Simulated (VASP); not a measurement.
Here is a VASP 6.6.1 calculation.

The input INCAR:

```
SYSTEM = Fe
  PREC = Accurate
  ENCUT = 520
  EDIFF = 1E-6
  ISMEAR = -1
  SIGMA = 0.1
  LREAL = .False.
  LASPH = .True.
  NELM = 100
  ALGO = Normal
  ISIF = 2
  LWAVE = .False.
  LCHARG = .False.
  GGA = RE
  NBANDS = 10
```

The input KPOINTS:

```
Automatic mesh
0
Gamma
  15 15 15
  0 0 0
```

The input POSCAR:

```
Fe
1.0
    2.2201412597      0.0000000000      0.0000000000
    0.0000000000      2.2201412597      0.0000000000
    0.0000000000      0.0000000000      2.2201412597
Fe
1
Direct
    0.0000000000      0.0000000000      0.0000000000
```

Potentials or basis: VASP PAW PBE potentials, release 64 (Fe).

Run with:

```console
$ cat potpaw_PBE.64/Fe/POTCAR > POTCAR
$ mpirun -np 1 vasp_std > vasp.out
```

**Question.** Estimate the band gap on the k mesh.

**Answer.** Zero (band 4 reaches 8.80 eV, above the bottom of band 5 at 5.85 eV).

**Question.** Estimate the pressure.

**Answer.** 18.3 GPa.

Caveat: the PAW data sets were made with another functional, which shifts forces and pressure a little; the run has no spin polarisation. Spin polarisation is off, so any magnetic state and its effect on volume and gap are missing.

Time and hardware: the revPBE single point behind this took 6.9 s (wall time) on one MPI rank of Intel Xeon Platinum 8488C (Sapphire Rapids). The host was shared, so the time is rough.
